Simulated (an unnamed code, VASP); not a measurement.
Li: VASP beside the unnamed code

```
Li
1.0
     0.00000    2.26806    2.23503
     2.26806    0.00000    2.23503
     2.26806    2.26806    0.00000
Li
1
Cartesian
  0.0000 0.0000 0.0000
```

Change from the starting cell: strain +0.030 along x and y, +0.015 along z, atoms carried along.

Alike in both runs: task single point; functional r2SCAN; k mesh 18 × 18 × 18; occupations gaussian, width 0.15 eV; no spin polarisation.

|  | VASP | unnamed code |
| --- | --- | --- |
| version | VASP 6.6.1 | unnamed code |
| potentials or method | VASP PAW PBE potentials, release 64 (Li_sv) | scalar-relativistic, plane waves, PAW |
| plane-wave cutoff (eV) | 830 | 500 |
| valence electrons in the cell | 3 | 3 |

The unnamed code gave:

```
gap on the k mesh at the Fermi level (eV) : none
pressure (GPa)                            : -1.0
```

Problem. What did VASP give for the same quantities?

Solution. gap on the k mesh at the Fermi level (eV): none; pressure (GPa): -1.1.

VASP's potentials were made for PBE, not for r2SCAN. A gap of «none» marks a metal or a gap that the smearing closes. With one functional, cell and mesh, what is left measures potentials, basis and numerics.

How long it took:

|  | VASP | unnamed code |
| --- | --- | --- |
| wall time | not given | 8.1 s |
| run on | 1 core | 1 thread |
| processor | virtual AMD Turin | Arm Neoverse V1 |
| launch command | `mpirun -np 1 vasp_std > vasp.out` | `dft run input.yaml --threads 1 --pin off --max-ram 2560MiB --backend cpu --events-out ev --progress --plain --runs-dir out` |

Each run was timed once on a shared host, so it is rough. A time includes anything else that the run computed. The unnamed code was a development build.
